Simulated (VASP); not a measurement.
Wanted: the native input for a VASP 6.6.1 run.

* Task: single point
* Functional: PBE
* Potentials or basis: VASP PAW PBE potentials, release 64 (Hg, La)
* Cutoff: 400 eV
* k mesh: 3 × 3 × 3
* Occupations: methfessel-paxton, width 0.15 eV
* Spin: no spin polarisation
* Dipole correction: no
* Further INCAR settings: ALGO = Normal; EDIFF = 1e-06; NBANDS = 31

The structure of LaHg lies in POSCAR:

```
LaHg
1.0
    4.9879300000      0.6741410000     -0.2240900000
    0.3068720000      5.5925000000      1.0723940000
   -0.0184910000     -0.2200460000      4.4024170000
Hg La
2 2
Direct
    0.6338414650      0.7334542200      0.8455152315
    0.5609625516      0.0172031980      0.2636482396
    0.9752557403      0.1326718013      0.8009640194
    0.2137044589      0.6078670534      0.3676523717
```

These files were run (other wordings do the same):

INCAR

```
  PREC = Accurate
  ENCUT = 400
  EDIFF = 1E-6
  ISMEAR = 1
  SIGMA = 0.15
  LREAL = F
  LASPH = T
  NELM = 200
  ALGO = Normal
  ISIF = 2
  LWAVE = F
  LCHARG = F
  GGA = PE
  NBANDS = 31
  GGA_COMPAT = F
  LMAXMIX = 6
```

KPOINTS

```
regular mesh
0
Gamma
  3 3 3
```

Potentials or basis: VASP PAW PBE potentials, release 64 (Hg, La).

Launch:

```bash
$ cat potpaw_PBE.64/Hg/POTCAR potpaw_PBE.64/La/POTCAR > POTCAR
$ mpirun -np 1 vasp_std > vasp.out
```

Results of the run:

```yaml
Pressure: 3.8 GPa
Largest_force: 2.462 eV/Å
Band_gap_on_the_k_mesh: zero (bands 23 and 24 overlap by 0.34 eV)
```

Caveat: the k points lie up to 0.48 Å⁻¹ apart; spin-orbit coupling is left out, which moves the levels of the heavy elements.

Wall time 45 s on 1 thread of Intel Xeon 8481C, on a shared host, peak memory 0.21 GiB.
